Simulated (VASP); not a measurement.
Here is a VASP 6.6.1 calculation.

The input INCAR:

```
PREC = Accurate ; ENCUT = 520
EDIFF = 1E-7 ; ISMEAR = 0
SIGMA = 0.05 ; LREAL = F
LASPH = T ; NELM = 150
ALGO = Normal ; ISIF = 2
LWAVE = F ; LCHARG = F
ISPIN = 2 ; MAGMOM = 0.13 0
LORBIT = 11 ; LMAXMIX = 4
GGA = PE ; NBANDS = 20
```

The input KPOINTS:

```
regular mesh
0
Gamma
  10 10 10
```

Contents of POSCAR:

```
TaTe
1.0
   -0.0135281831      2.8492700976      2.8375859755
    2.8724460636     -0.0335658289      2.8576236213
    2.8308680063      2.8277296861      0.0080122284
Ta Te
1 1
Direct
    0.5009484615      0.5127938376      0.4896464107
   -0.0009484615     -0.0127938376      0.0103535893
```

Potentials or basis: VASP PAW PBE potentials, release 64 (Ta_pv, Te).

Command:

```console
$ cat potpaw_PBE.64/Ta_pv/POTCAR potpaw_PBE.64/Te/POTCAR > POTCAR
$ mpirun -np 1 vasp_std > vasp.out
```

Estimate the net moment.

0.12 μB per cell.

Predict the site moments.

Ta +0.09; Te +0.00 μB.

Predict the largest force.

0.299 eV/Å.

Estimate the pressure.

-0.1 GPa.

Stress tensor (GPa, compression positive):
```
-1.01 -0.48  0.21
-0.48 -0.25  0.06
 0.21  0.06  1.06
```

Caveat: the cell differs from its parent crystal (atoms moved at random and the cell strained at random).

The PBE single point behind this (2 atoms in its input) needed 19 min on one MPI rank of virtual AMD Turin. The host was shared with other jobs, which can slow a run.
